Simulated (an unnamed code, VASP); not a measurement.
# Two plane-wave programs on TlI2Br

Contents of INCAR:

```
ALGO = Normal
EDIFF = 1E-6
ENCUT = 520
GGA = RP
GGA_COMPAT = F
ISIF = 2
ISMEAR = -1
LASPH = T
LCHARG = F
LNONCOLLINEAR = T
LORBIT = 11
LORBMOM = T
LREAL = F
LSORBIT = T
LWAVE = F
MAGMOM = 0 0 0 0 0 0 0 0 0 0 0 0 0 0 0 0 0 0 0 0 0 0 0 0
NBANDS = 86
NELM = 150
PREC = Accurate
SIGMA = 0.1
```

File KPOINTS:

```
k-points
0
Gamma
  3 3 3
```

File POSCAR:

```
TlI2Br
1.0
   -4.2463540000      4.2463540000      3.9001280000
    4.2463540000     -4.2463540000      3.9001280000
    4.2463540000      4.2463540000     -3.9001280000
I Tl Br
4 2 2
Direct
    0.6820000000      0.1820000000      0.8640000000
    0.1820000000      0.3180000000      0.5000000000
    0.3180000000      0.8180000000      0.1360000000
    0.8180000000      0.6820000000      0.5000000000
    0.2500000000      0.2500000000      0.0000000000
    0.7500000000      0.7500000000      0.0000000000
    0.2500000000      0.7500000000      0.5000000000
    0.7500000000      0.2500000000      0.5000000000
```

Input for the unnamed code:

```yaml
crystal:
  lattice:
    - [-4.246354, 4.246354, 3.900128]
    - [4.246354, -4.246354, 3.900128]
    - [4.246354, 4.246354, -3.900128]
  atoms:
    - { symbol: I, position: [0.682, 0.182, 0.864] }
    - { symbol: I, position: [0.182, 0.318, 0.5] }
    - { symbol: I, position: [0.318, 0.818, 0.136] }
    - { symbol: I, position: [0.818, 0.682, 0.5] }
    - { symbol: Tl, position: [0.25, 0.25, 0.0] }
    - { symbol: Tl, position: [0.75, 0.75, 0.0] }
    - { symbol: Br, position: [0.25, 0.75, 0.5] }
    - { symbol: Br, position: [0.75, 0.25, 0.5] }
  symmetry: { tolerance: 0.0003 }
kpoints:
  mp_grid: { grid: [3, 3, 3], shift: [0, 0, 0] }
magnetization:
  noncollinear: true
  spin_orbit: true
scf:
  occupations: { method: fermi_dirac }
  n_extra_bands: 32
hamiltonian:
  pseudopotentials: { kind: paw_fr }
  xc: rpbe
basis:
  ecutwfc: 500
output:
  forces: true
  stress: true
  eigenvalues: true
```

Alike in both runs: task single point; functional RPBE; k mesh 3 × 3 × 3; non-collinear spin, spin-orbit coupling.

|  | VASP | unnamed code |
| --- | --- | --- |
| version | VASP 6.6.1 | unnamed code |
| potentials or method | VASP PAW PBE potentials, release 64 (I, Tl_d, Br) | PAW plane waves |
| plane-wave cutoff (eV) | 520 | 500 |
| occupations | fermi-dirac, width 0.1 eV | fermi-dirac |
| valence electrons in the cell | 68 | 108 |

```csv
,VASP,unnamed code,unnamed code less VASP
pressure (GPa),6.2,6.2,+0.01
"traceless stress, the component that is largest in VASP (GPa)",3.27,3.26,-0.003
rms of the force components (eV/Å),0.578,0.582,+0.0044
```

VASP's potentials were made for PBE, not for RPBE. Atom by atom the forces differ by 0.004 eV/Å (rms over components). VASP's potentials hold 68 valence electrons a cell and the unnamed code's 108, so a difference there can come from the potentials and not from the codes.

The k mesh is coarse, so the values compare programs but aren't converged.

Run times:

|  | unnamed code | VASP |
| --- | --- | --- |
| wall time | 75 s | not given |
| run on | 1 thread | 1 core |
| processor | Intel Xeon Platinum 8259CL (Skylake/Cascade Lake) | Intel Xeon 8259CL |
| launch command | `dft run input.yaml --threads 1 --pin off --max-ram 2560MiB --backend cpu --events-out ev --progress --plain --runs-dir out` | `mpirun -np 1 vasp_ncl > vasp.out` |

Each time is that of a single run on a host shared with other jobs, which can slow it. A time includes anything else that the run computed. The unnamed code was a development build.
